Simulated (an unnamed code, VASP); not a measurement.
**One calculation of MnHg, two programs**

```
CELL_PARAMETERS angstrom
3.28800 3.28800 0.00000
0.00000 0.00000 3.31300
3.28800 -3.28800 0.00000
ATOMIC_POSITIONS crystal
Mn 0.50000 0.50000 0.00000
Mn 0.00000 0.50000 0.50000
Hg 0.00000 0.00000 0.00000
Hg 0.50000 0.00000 0.50000
```

Alike in both runs: task single point; functional PBE; k mesh 8 × 11 × 8; occupations fermi-dirac, width 0.05 eV; no spin polarisation.

|  | VASP | unnamed code |
| --- | --- | --- |
| version | VASP 6.6.1 | unnamed code |
| potentials or method | VASP PAW PBE potentials, release 64 (Mn_pv, Hg) | PAW with the unnamed code's default frozen-core files, scalar-relativistic |
| plane-wave cutoff (eV) | 520 | 420 |
| valence electrons in the cell | 50 | 70 |

The unnamed code gave:

- pressure (GPa): -14.0
- traceless stress, the component that is largest in VASP (GPa): -0.06

**Question.** What did VASP give for the same quantities?

**Answer.** Pressure (GPa): -13.3; traceless stress, the component that is largest in VASP (GPa): -0.06.

With one functional, cell and mesh, what is left measures potentials, basis and numerics. VASP's potentials hold 50 valence electrons a cell and the unnamed code's 70, so a difference there can come from the potentials and not from the codes.

Spin-orbit coupling is off throughout.

Cost of the runs:

- unnamed code: 3.6 s of wall time on 2 threads of an Intel Xeon 6975P-C (Granite Rapids), started by `dft run input.yaml --threads 2 --pin off --max-ram 6144MiB --backend cpu --events-out ev --progress --plain --runs-dir out`.

Each run was timed once on a host shared with other jobs, which can slow it. A time includes anything else that the run computed. The unnamed code was a development build. These times show the scale of the cost.
